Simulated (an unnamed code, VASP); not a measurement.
**One calculation of Ta2N, two programs**

```
Ta N
1.0
     3.10243    0.00000    0.00000
    -1.55122    2.68679    0.00000
     0.00000    0.00000    4.87830
Ta N
2 1
Direct
  0.33333 0.66667 0.25490
  0.66667 0.33333 0.74510
  0.00000 0.00000 0.00000
```

Alike in both runs: functional PBE; k mesh 15 × 15 × 8; occupations gaussian, width 0.1 eV; no spin polarisation.

The unnamed code relaxed the structure, and its values are those at the end. VASP's run is a single point on that final structure, the one shown.

|  | VASP | unnamed code |
| --- | --- | --- |
| version | VASP 6.6.1 | unnamed code |
| potentials or method | VASP PAW PBE potentials, release 64 (Ta_pv, N) | scalar-relativistic, plane waves, PAW |
| plane-wave cutoff (eV) | 520 | 420 |
| valence electrons in the cell | 27 | 31 |

|  | VASP | unnamed code | unnamed code less VASP |
| --- | --- | --- | --- |
| gap on the k mesh at the Fermi level (eV) | none | none | - |
| pressure (GPa) | 0.4 | 0.0 | -0.42 |
| rms of the force components (eV/Å) | 0.019 | 0.004 | -0.0148 |

A gap of «none» marks a metal or a gap that the smearing closes. The functional is the same, so the differences come from potentials, cutoffs and numerics. VASP's potentials hold 27 valence electrons a cell and the unnamed code's 31, so a difference there can come from the potentials and not from the codes.

Neither program's run includes spin-orbit coupling.

Run times:

- unnamed code: 18 s of wall time on 1 thread (processor not recorded), started by `dft run input.yaml --threads 1 --pin off --max-ram 1331MiB --backend cpu --events-out ev --progress --plain --runs-dir out`.

Each run was timed once on a host shared with other jobs, which can slow it. The unnamed code's time covers its whole relaxation, of 6 steps. The unnamed code was a development build. These times show the scale of the cost.
